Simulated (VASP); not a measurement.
Set up this calculation in VASP 6.6.1, as the native input.

```
Task                   : relaxation of cell and atoms
Functional             : PBE
Potentials or basis    : VASP PAW PBE potentials, release 64 (Sc_sv, Al, N)
Cutoff                 : 600 eV
k mesh                 : 4 × 4 × 4
Occupations            : gaussian, width 0.2 eV
Spin                   : no spin polarisation
Dipole correction      : no
Further INCAR settings : ALGO = Normal; EDIFF = 1e-07; IBRION = 2; EDIFFG = -0.08; NSW = 36; ISIF = 3
```

The structure of ScAl3N3 lies in POSCAR:

```
ScAl3N3
1.0
    4.6244891300      0.0000000000      0.0000000000
    0.0000000000      4.6244891300      0.0000000000
    0.0000000000      0.0000000000      4.6244891300
Sc Al N
1 3 3
Direct
    0.0000000000      0.0000000000      0.0000000000
    0.5000000000      0.0000000000      0.0000000000
    0.0000000000      0.5000000000      0.0000000000
    0.0000000000      0.0000000000      0.5000000000
    0.0000000000      0.5000000000      0.5000000000
    0.5000000000      0.0000000000      0.5000000000
    0.5000000000      0.5000000000      0.0000000000
```

The cell was generated, and may not be a known phase.

One way to write it, as run:

INCAR

```
SYSTEM = ScAl3N3
PREC = Accurate
ENCUT = 600
EDIFF = 1E-7
ISMEAR = 0
SIGMA = 0.2
LREAL = .False.
LASPH = .True.
NELM = 120
ALGO = Normal
ISIF = 3
LWAVE = .False.
LCHARG = .False.
GGA = PE
IBRION = 2
NSW = 36
EDIFFG = -0.08
GGA_COMPAT = .False.
NELMIN = 4
```

KPOINTS

```
Automatic mesh
0
Gamma
  4 4 4
  0 0 0
```

Potentials or basis: VASP PAW PBE potentials, release 64 (Sc_sv, Al, N).

Command:

```bash
$ cat potpaw_PBE.64/Sc_sv/POTCAR potpaw_PBE.64/Al/POTCAR potpaw_PBE.64/N/POTCAR > POTCAR
$ mpirun -np 1 vasp_std > vasp.out
```

It gave:

| Quantity | Value |
| --- | --- |
| Relaxed volume | 15.45 Å³/atom |
| Relaxed cell | a = 4.764 Å, b = 4.764 Å, c = 4.764 Å, α = 90.00°, β = 90.00°, γ = 90.00° |
| Space group after relaxing (to 0.1 Å) | Pm-3m (No. 221) |
| Energy gained by relaxing | 21.4 meV/atom |
| Ionic steps | 3 |
| Pressure after relaxing | -0.1 GPa |
| Band gap on the k mesh | zero (an odd number of electrons rules out a gap without spin polarisation) |

Wall time 3.4 min on 1 thread of Intel Xeon 8259CL, on a shared host, peak memory 0.26 GiB.
